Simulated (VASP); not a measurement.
Set up this calculation in VASP 6.6.1, as the native input.

```yaml
Task: single point
Functional: r2SCAN
Potentials_or_basis: VASP PAW PBE potentials, release 64 (Sc_sv, Al)
Cutoff: 520 eV
k_mesh: 6 × 6 × 6
Occupations: gaussian, width 0.1 eV
Spin: no spin polarisation
Dipole_correction: no
Further_INCAR_settings: ALGO = Normal; EDIFF = 1e-07; NBANDS = 14
```

Crystal: ScAl.

```
Sc Al
1.0
     3.37035    0.00000    0.00000
     0.00000    3.37035    0.00000
     0.00000    0.00000    3.37035
Sc Al
1 1
Cartesian
  5.6797 5.6797 5.6797
  0.0000 0.0000 0.0000
```

These files were run (other wordings do the same):

POSCAR

```
ScAl
1.0
    3.3703489700      0.0000000000      0.0000000000
    0.0000000000      3.3703489700      0.0000000000
    0.0000000000      0.0000000000      3.3703489700
Sc Al
1 1
Direct
    1.6852000000      1.6852000000      1.6852000000
    0.0000000000      0.0000000000      0.0000000000
```

INCAR.step1

```
SYSTEM = ScAl
PREC = Accurate
ENCUT = 520
ISMEAR = 0
SIGMA = 0.1
LREAL = .False.
LASPH = .True.
NELM = 60
NBANDS = 14
GGA = PE
ALGO = Normal
EDIFF = 1E-4
LWAVE = .True.
LCHARG = .False.
```

INCAR.step2

```
SYSTEM = ScAl
PREC = Accurate
ENCUT = 520
EDIFF = 1E-7
ISMEAR = 0
SIGMA = 0.1
LREAL = .False.
LASPH = .True.
NELM = 60
ALGO = Normal
ISIF = 2
LWAVE = .False.
LCHARG = .False.
METAGGA = R2SCAN
LMIXTAU = .True.
NBANDS = 14
ISTART = 1
```

KPOINTS

```
regular mesh
0
Gamma
  6 6 6
  0 0 0
```

Potentials or basis: VASP PAW PBE potentials, release 64 (Sc_sv, Al).

Launch:

```sh
$ cat potpaw_PBE.64/Sc_sv/POTCAR potpaw_PBE.64/Al/POTCAR > POTCAR
$ cp INCAR.step1 INCAR
$ mpirun -np 1 vasp_std > vasp.out
$ cp INCAR.step2 INCAR
$ mpirun -np 1 vasp_std > vasp.out
```

Results of the run:

The pressure is 34.8 GPa and the largest force is 14.510 eV/Å. The band gap on the k mesh is 0.73 eV, indirect (least direct gap 1.10 eV).

Caveat: the PAW data sets were made with another functional, which shifts forces and pressure a little.

Wall time 50 s on 1 thread of AMD EPYC 9R45 96-Core Processor (Zen 5), on a shared host, peak memory 0.14 GiB.
